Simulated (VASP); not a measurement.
# Mo in VASP: single point with PBE

Aim: the single point of Mo with PBE.

Program: VASP 6.6.1. These are calculated values, not measurements. Logs are shortened: lines on timing, memory, paths and dates and some standing lists are left out, and cuts for length are marked.

### Step 1. The cell of the first run

The cell holds a slab with vacuum, 4 atoms: a = 3.289 Å, b = 3.289 Å, c = 26.681 Å, α = 90.00°, β = 90.00°, γ = 90.00°.

### Step 2. Single point, PBE

INCAR reads:

```
SYSTEM = Mo
  PREC = Accurate
  ENCUT = 400
  EDIFF = 1E-6
  ISMEAR = 1
  SIGMA = 0.1
  LREAL = .FALSE.
  LASPH = .TRUE.
  NELM = 120
  ALGO = Normal
  ISIF = 2
  LWAVE = .FALSE.
  LCHARG = .TRUE.
  LDIPOL = .TRUE.
  IDIPOL = 3
  DIPOL = 0.5 0.5 0.677
  GGA = PE
  LELF = .TRUE.
  LVHAR = .TRUE.
  LVACPOTAV = .TRUE.
  NBANDS = 36
  GGA_COMPAT = .FALSE.
  NELMDL = -8
```

KPOINTS reads:

```
regular mesh
0
G
  10 10 1
  0 0 0
```

POSCAR reads:

```
Mo
1.0
    3.2891603209      0.0000000000      0.0000000000
    0.0000000000      3.2891603209      0.0000000000
    0.0000000000      0.0000000000     26.6808085831
Mo
4
Direct
    0.5000000000      0.5000000000      0.5993703141
    0.0000000000      0.0000000000      0.6456360301
    0.5000000000      0.5000000000      0.7099361114
    0.0000000000      0.0000000000      0.7546561405
```

Potentials or basis: VASP PAW PBE potentials, release 64 (Mo_sv).

Run with:

```
cat potpaw_PBE.64/Mo_sv/POTCAR > POTCAR
mpirun -np 1 vasp_std > vasp.out
```

OUTCAR:

```text
SYSTEM = Mo
   PREC = Accurate
   ENCUT = 400
   EDIFF = 1E-6
   ISMEAR = 1
   LREAL = .FALSE.
   LASPH = .TRUE.
   NELM = 120
   ISIF = 2
   GGA = PE
   NELMDL = -8

 ion  position               nearest neighbor table
   1  0.500  0.500  0.599-   2 2.63   2 2.63   2 2.63   2 2.63   3 2.95
   2  0.000  0.000  0.646-   1 2.63   1 2.63   1 2.63   1 2.63   3 2.89   3 2.89   3 2.89   3 2.89
                             4 2.91
   3  0.500  0.500  0.710-   4 2.61   4 2.61   4 2.61   4 2.61   2 2.89   2 2.89   2 2.89   2 2.89
                             1 2.95
   4  0.000  0.000  0.755-   3 2.61   3 2.61   3 2.61   3 2.61   2 2.91

  LATTYP: Found a simple tetragonal cell.
 ALAT       =     3.2891603209
 C/A-ratio  =     8.1117385533

  Lattice vectors:

 A1 = (   3.2891603209,   0.0000000000,   0.0000000000)
 A2 = (   0.0000000000,   3.2891603209,   0.0000000000)
 A3 = (   0.0000000000,   0.0000000000,  26.6808085831)

Analysis of symmetry for initial positions (statically):
=====================================================================
 Subroutine PRICEL returns:
 Original cell was already a primitive cell.

 Routine SETGRP: Setting up the symmetry group for a
 simple tetragonal supercell.

 Subroutine GETGRP returns: Found  8 space group operations
 (whereof  8 operations were pure point group operations)
 out of a pool of 16 trial point group operations.

The static configuration has the point symmetry C_4v.

Analysis of symmetry for dynamics (positions and initial velocities):
=====================================================================
 Subroutine PRICEL returns:
 Original cell was already a primitive cell.

 Routine SETGRP: Setting up the symmetry group for a
 simple tetragonal supercell.

 Subroutine GETGRP returns: Found  8 space group operations
 (whereof  8 operations were pure point group operations)
 out of a pool of 16 trial point group operations.

The dynamic configuration has the point symmetry C_4v.

 Subroutine INISYM returns: Found  8 space group operations
 (whereof  8 operations are pure point group operations),
 and found     1 'primitive' translations

----------------------------------------------------------------------------------------

                                     Primitive cell

  volume of cell :     288.6483

  direct lattice vectors                    reciprocal lattice vectors
     3.289160321  0.000000000  0.000000000     0.304028963  0.000000000  0.000000000
     0.000000000  3.289160321  0.000000000     0.000000000  0.304028963  0.000000000
     0.000000000  0.000000000 26.680808583     0.000000000  0.000000000  0.037480123

  length of vectors
     3.289160321  3.289160321 26.680808583     0.304028963  0.304028963  0.037480123

  position of ions in fractional coordinates (direct lattice)
     0.500000000  0.500000000  0.599370314
     0.000000000  0.000000000  0.645636030
     0.500000000  0.500000000  0.709936111
     0.000000000  0.000000000  0.754656141

  ion indices of the primitive-cell ions
   primitive index   ion index
                 1           1
                 2           2
                 3           3
                 4           4

----------------------------------------------------------------------------------------

 KPOINTS: regular mesh

Automatic generation of k-mesh.
 Grid dimensions read from file:
 generate k-points for:   10   10    1

 Generating k-lattice:

  Cartesian coordinates                     Fractional coordinates (reciprocal lattice)
     0.030402896  0.000000000  0.000000000     0.100000000  0.000000000  0.000000000
     0.000000000  0.030402896  0.000000000     0.000000000  0.100000000  0.000000000
     0.000000000  0.000000000  0.037480123     0.000000000  0.000000000  1.000000000

  Length of vectors
     0.030402896  0.030402896  0.037480123

  Shift w.r.t. Gamma in fractional coordinates (k-lattice)
     0.000000000  0.000000000  0.000000000

 Subroutine IBZKPT returns following result:
 ===========================================

 Found     21 irreducible k-points:

 Following reciprocal coordinates:
            Coordinates               Weight
  0.000000  0.000000  0.000000      1.000000
  0.100000  0.000000  0.000000      4.000000
  0.200000  0.000000  0.000000      4.000000
  0.300000  0.000000  0.000000      4.000000
  0.400000  0.000000  0.000000      4.000000
  0.500000  0.000000  0.000000      2.000000
[... 13 lines left out ...]
  0.500000  0.400000  0.000000      4.000000
  0.500000  0.500000  0.000000      1.000000
   k-points           NKPTS =     21   k-points in BZ     NKDIM =     21   number of bands    NBANDS=     36
   number of dos      NEDOS =    301   number of ions     NIONS =      4
   total plane-waves  NPLWV = 103680
   dimension x,y,z NGX =    24 NGY =   24 NGZ =  180
   dimension x,y,z NGXF=    48 NGYF=   48 NGZF=  360
   ions per type =               4
   NGX,Y,Z   is equivalent  to a cutoff of  12.13, 12.13, 11.22 a.u.
   NGXF,Y,Z  is equivalent  to a cutoff of  24.26, 24.26, 22.43 a.u.
 SYSTEM =  Mo
   PREC   = accura    normal or accurate (medium, high low for compatibility)
   ISTART =      0    job   : 0-new  1-cont  2-samecut
   ICHARG =      2    charge: 1-file 2-atom 10-const
   ISPIN  =      1    spin polarized calculation?
   LNONCOLLINEAR =      F non collinear calculations
   LSORBIT =      F    spin-orbit coupling
   LASPH  =      T    aspherical Exc in radial PAW
   ENCUT  =  400.0 eV  29.40 Ry    5.42 a.u.   5.36  5.36 43.51*2*pi/ulx,y,z
   NELM   =    120;   NELMIN=  2; NELMDL= -8     # of ELM steps
   EDIFF  = 0.1E-05   stopping-criterion for ELM
   LREAL  =      F    real-space projection
   EDIFFG = 0.1E-04   stopping-criterion for IOM
   NSW    =      0    number of steps for IOM
   IBRION =     -1    ionic relax: 0-MD 1-quasi-New 2-CG
   NFREE  =      0    steps in history (QN), initial steepest desc. (CG)
   ISIF   =      2    stress and relaxation
   ISYM   =      2    0-nonsym 1-usesym 2-fastsym
   POTIM  = 0.5000    time-step for ionic-motion
   TEBEG  =    0.0;   TEEND  =   0.0 temperature during run
   PSTRESS=    0.0 pullay stress
   NELECT =      56.0000    total number of electrons
   NUPDOWN=      -1.0000    fix difference up-down
   EMIN   =  10.00;   EMAX   =-10.00  energy-range for DOS
   EFERMI =   0.00;   METHOD = LEGACY
   ISMEAR =     1;   SIGMA  =   0.10  broadening in eV -4-tet -1-fermi 0-gaus
   EFERMI_NEDOS =   21; number of points for ismear=-14 and -15
   IALGO  =     38    algorithm
   IMIX   =      4    mixing-type and parameters
     AMIX     =   0.40;   BMIX     =  1.00
     AMIX_MAG =   1.60;   BMIX_MAG =  1.00
  volume/ion in A,a.u.               =      72.16       486.97
  Fermi-wavevector in a.u.,A,eV,Ry     =   0.947722  1.790936 12.220450  0.898178
  Thomas-Fermi vector in A             =   2.075843
   LORBIT       =      0    0 simple, 1 ext, 2 COOP (PROOUT), +10 PAW based schemes
   GGA     = PE    functional components
   LHFCALC =     F    Hartree Fock is set to
   AEXX    =    0.0000 exact exchange contribution
   IVDW    =     0    specifies the selected vdW correction
   LEPSILON=     F    determine dielectric tensor
   LRPA    =     F    only Hartree local field effects (RPA)
 non-spin polarized calculation
 Methfessel and Paxton  Order N= 1 SIGMA  =   0.10
  energy-cutoff  :      400.00
  volume of cell :      288.65
 maximum number of plane-waves:      5297
 NGX is ok and might be reduce to    24

 dipolmoment           0.000000      0.000000     -0.011702 electrons x Angstroem

 number of electron      55.9999997 magnetization

 dipolmoment           0.000000      0.000000      0.004643 electrons x Angstroem

 Free energy of the ion-electron system (eV)
  ---------------------------------------------------
  ext. energy  EPLUGINS =         0.00000000
  ---------------------------------------------------
  free energy    TOTEN  =       -39.42147165 eV

  energy without entropy =      -39.41558397  energy(sigma->0) =      -39.41950909

 E-fermi :  -0.3785     XC(G=0):  -3.7754

 val. band max:       -0.3883788983   @ k =   0.3000   0.3000   0.0000
 cond. band min:      -0.3565955428   @ k =   0.2000   0.0000   0.0000
 fundamental gap:      0.0317833555
 Fermi energy:        -0.3785069867

 k-point     1 :       0.0000    0.0000    0.0000
  band No.  band energies     occupation
      1     -61.3541      2.00000
      2     -61.2452      2.00000
      3     -60.9012      2.00000
      4     -60.8755      2.00000
      5     -35.6544      2.00000
      6     -35.6544      2.00000
[... 28 lines left out ...]
     35       1.6829      0.00000
     36       1.9100      0.00000

 k-point     2 :       0.1000    0.0000    0.0000
  band No.  band energies     occupation
      1     -61.3443      2.00000
      2     -61.2388      2.00000
      3     -60.9068      2.00000
      4     -60.8822      2.00000
      5     -35.6794      2.00000
      6     -35.6315      2.00000
[... 28 lines left out ...]
     35       1.6445      0.00000
     36       1.6831      0.00000

 k-point     3 :       0.2000    0.0000    0.0000
  band No.  band energies     occupation
      1     -61.3165      2.00000
      2     -61.2214      2.00000
      3     -60.9232      2.00000
      4     -60.9010      2.00000
      5     -35.7360      2.00000
      6     -35.7051      2.00000
[... 28 lines left out ...]
     35       1.6924      0.00000
     36       1.7789      0.00000
[... 625 lines left out ...]
 k-point    20 :       0.5000    0.4000    0.0000
  band No.  band energies     occupation
      1     -61.1894      2.00000
      2     -61.1779      2.00000
      3     -60.9686      2.00000
      4     -60.9546      2.00000
      5     -35.9527      2.00000
      6     -35.9499      2.00000
[... 28 lines left out ...]
     35       1.9177      0.00000
     36       1.9209      0.00000

 k-point    21 :       0.5000    0.5000    0.0000
  band No.  band energies     occupation
      1     -61.1882      2.00000
      2     -61.1767      2.00000
      3     -60.9675      2.00000
      4     -60.9534      2.00000
      5     -35.9815      2.00000
      6     -35.9815      2.00000
[... 28 lines left out ...]
     35       1.9760      0.00000
     36       1.9865      0.00000

------------------------ aborting loop because EDIFF is reached ----------------------------------------

  FORCE on cell =-STRESS in cart. coord.  units (eV):
  Direction    XX          YY          ZZ          XY          YZ          ZX
  --------------------------------------------------------------------------------------
  -------------------------------------------------------------------------------------
  Total       -6.0279778     -6.0279778     -0.7536539      0.0000000      0.0000000      0.0000000
  in kB      -33.4590154    -33.4590154     -4.1832467      0.0000000      0.0000000      0.0000000
  external PRESSURE =     -23.7004258 kB  Pullay stress =       0.0000000 kB

 VOLUME and BASIS-vectors are now :
 -----------------------------------------------------------------------------
  energy-cutoff  :      400.00
  volume of cell :      288.65
      direct lattice vectors                 reciprocal lattice vectors
     3.289160321  0.000000000  0.000000000     0.304028963  0.000000000  0.000000000
     0.000000000  3.289160321  0.000000000     0.000000000  0.304028963  0.000000000
     0.000000000  0.000000000 26.680808583     0.000000000  0.000000000  0.037480123

 POSITION                                       TOTAL-FORCE (eV/Angst)
 -----------------------------------------------------------------------------------
      1.64458      1.64458     15.99168         0.000000      0.000000      0.418363
      0.00000      0.00000     17.22609         0.000000     -0.000000     -0.491955
      1.64458      1.64458     18.94167         0.000000     -0.000000      0.037387
      0.00000      0.00000     20.13484        -0.000000     -0.000000      0.036205
 -----------------------------------------------------------------------------------
    total drift:                                0.000000     -0.000000     -0.000420

  FREE ENERGIE OF THE ION-ELECTRON SYSTEM (eV)
  ---------------------------------------------------
  free  energy   TOTEN  =       -39.4214716510 eV

  energy  without entropy=      -39.4155839653  energy(sigma->0) =      -39.41950909

 vacuum level on the upper side and lower side of the slab         3.640         3.562
```

Run time: 6 min. Hardware: 1 thread of Intel Xeon 8481C, shared host; peak memory 0.36 GiB.

What came out:

```yaml
Free_energy: -39.4215 eV
Largest_force: 0.492 eV/Å
Band_gap_on_the_k_mesh: zero (bands 28 and 29 overlap by 0.86 eV)
```

Forces in eV/Å, atoms in the order of the input:
```
Mo   0.000  0.000  0.418
Mo   0.000  0.000 -0.492
Mo   0.000  0.000  0.037
Mo   0.000  0.000  0.036
```

Levels at points of the mesh, in eV from the Fermi level:
| k point | band 25 | band 26 | band 27 | band 28 | band 29 | band 30 | band 31 | band 32 |
| --- | --- | --- | --- | --- | --- | --- | --- | --- |
| (0.00, 0.00, 0.00) | -0.76 | -0.76 | -0.31 | -0.31 | -0.07 | 0.18 | 0.34 | 0.47 |
| (0.50, 0.00, 0.00) | -1.27 | -1.24 | -0.10 | -0.08 | 1.39 | 1.45 | 1.89 | 1.93 |
| (0.50, 0.50, 0.00) | -1.06 | -1.06 | 0.70 | 0.79 | 0.94 | 0.94 | 1.81 | 1.92 |

The gap in the log of VASP goes by the Fermi energy; the results here count the filled bands.